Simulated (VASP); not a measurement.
# Mn: single point with LDA

The system is Mn.

```
CELL_PARAMETERS angstrom
2.45614 0.00000 0.00000
-1.22807 2.12708 0.00000
0.00000 0.00000 3.98935
ATOMIC_POSITIONS crystal
Mn 0.66667 0.33333 0.75000
Mn 0.33333 0.66667 0.25000
```

This isn't the form of Mn at room conditions, which is a 58-atom cubic cell.

| Quantity | Value |
| --- | --- |
| Program | VASP 6.6.1 |
| Task | single point |
| Functional | LDA |
| Potentials or basis | VASP PAW LDA potentials, release 64 (Mn_pv) |
| Cutoff | 520 eV |
| k mesh | 14 × 14 × 8 |
| Occupations | fermi-dirac, width 0.1 eV |
| Spin | collinear spin, ferromagnetic start |
| Starting moments | [5.2, 5.2] μB |
| Dipole correction | no |
| k mesh for the DOS | 21 × 21 × 12 |
| Occupations for the DOS | tetrahedron |
| Further INCAR settings | ALGO = Normal; EDIFF = 1e-06; NBANDS = 24 |

```
Net moment                                            : 0.00 μB per cell
Valence electrons inside the program's atomic spheres : Mn 12.06
```

Levels at points of the mesh, in eV from the Fermi level:
Spin up:
| k point | band 11 | band 12 | band 13 | band 14 | band 15 | band 16 |
| --- | --- | --- | --- | --- | --- | --- |
| (0.00, 0.00, 0.00) | -1.00 | -0.51 | -0.51 | 0.06 | 0.06 | 0.84 |
| (0.00, 0.00, 0.50) | -1.08 | -1.08 | -1.08 | -1.08 | 1.24 | 1.24 |
Spin down:
| k point | band 9 | band 10 | band 11 | band 12 | band 13 | band 14 | band 15 | band 16 | band 17 | band 18 |
| --- | --- | --- | --- | --- | --- | --- | --- | --- | --- | --- |
| (0.00, 0.00, 0.00) | -1.05 | -1.00 | -1.00 | -0.51 | -0.51 | 0.06 | 0.06 | 0.84 | 1.68 | 1.68 |
| (0.00, 0.00, 0.50) | -1.60 | -1.60 | -1.08 | -1.08 | -1.08 | -1.08 | 1.24 | 1.24 | 1.24 | 1.24 |

Run time: 2.3 min on 1 thread of Intel(R) Xeon(R) Platinum 8488C (Sapphire Rapids) (shared host), peak memory 0.34 GiB.

Caveat: the moments typed at the start vanished in this run.
